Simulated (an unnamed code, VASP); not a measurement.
# One calculation of Ru, two programs

INCAR

```
SYSTEM = Ru
PREC = Accurate
ENCUT = 520
EDIFF = 1E-6
ISMEAR = 0
SIGMA = 0.15
LREAL = .False.
LASPH = .True.
NELM = 60
ALGO = Fast
ISIF = 2
LWAVE = .False.
LCHARG = .False.
GGA = PE
NBANDS = 21
```

File KPOINTS:

```
regular mesh
0
Gamma
  24 24 14
  0 0 0
```

POSCAR

```
Ru
1.0
    2.7200250909      0.0000000000      0.0000000000
   -1.3600125454      2.3556108276      0.0000000000
    0.0000000000      0.0000000000      4.2967694965
Ru
2
Direct
    0.3333333333      0.6666666667      0.2267267013
    0.6666666667      0.3333333333      0.7732732987
```

Input for the unnamed code:

```yaml
crystal:
  lattice:
    - [2.7200250909, 0.0, 0.0]
    - [-1.3600125454, 2.3556108276, 0.0]
    - [0.0, 0.0, 4.2967694965]
  atoms:
    - { symbol: Ru, position: [0.3333333333, 0.6666666667, 0.2267267013] }
    - { symbol: Ru, position: [0.6666666667, 0.3333333333, 0.7732732987] }
basis:
  ecutwfc: 420
kpoints:
  mp_grid: { grid: [24, 24, 14] }
hamiltonian:
  xc: pbe
scf:
  occupations: { method: gaussian, width: 0.15 }
output:
  forces: true
  stress: true
  eigenvalues: true
```

Change from the starting cell: mode 6 (250.8 1/cm) frozen in, largest displacement -0.100 Å.

Alike in both runs: task single point; functional PBE; k mesh 24 × 24 × 14; occupations gaussian, width 0.15 eV; no spin polarisation.

|  | VASP | unnamed code |
| --- | --- | --- |
| version | VASP 6.6.1 | unnamed code |
| potentials or method | VASP PAW PBE potentials, release 64 (Ru_pv) | scalar-relativistic, plane waves, PAW |
| plane-wave cutoff (eV) | 520 | 420 |
| valence electrons in the cell | 28 | 32 |

```tsv
	VASP	unnamed code	unnamed code less VASP
gap on the k mesh at the Fermi level (eV)	none	none	-
pressure (GPa)	7.2	7.1	-0.11
traceless stress, the component that is largest in VASP (GPa)	6.27	6.15	-0.116
rms of the force components (eV/Å)	1.519	1.498	-0.0204
```

Atom by atom the forces differ by 0.020 eV/Å (rms over components). A gap of «none» marks a metal or a gap that the smearing closes. The functional is the same, so the differences come from potentials, cutoffs and numerics. VASP's potentials hold 28 valence electrons a cell and the unnamed code's 32, so a difference there can come from the potentials and not from the codes.

Cost of the runs:

|  | unnamed code | VASP |
| --- | --- | --- |
| wall time | 8 s | not given |
| run on | 2 threads | 1 core |
| processor | virtual AMD Turin (Zen 5) | Intel Xeon Platinum 8488C (Sapphire Rapids) |
| launch command | `dft run input.yaml --threads 2 --pin off --max-ram 5120MiB --backend cpu --events-out ev --progress --plain --runs-dir out` | `mpirun -np 1 vasp_std > vasp.out` |

Each run was timed once on a host shared with other jobs, which can slow it. A run may also have computed things that aren't shown. The unnamed code was a development build. These times show the scale of the cost.
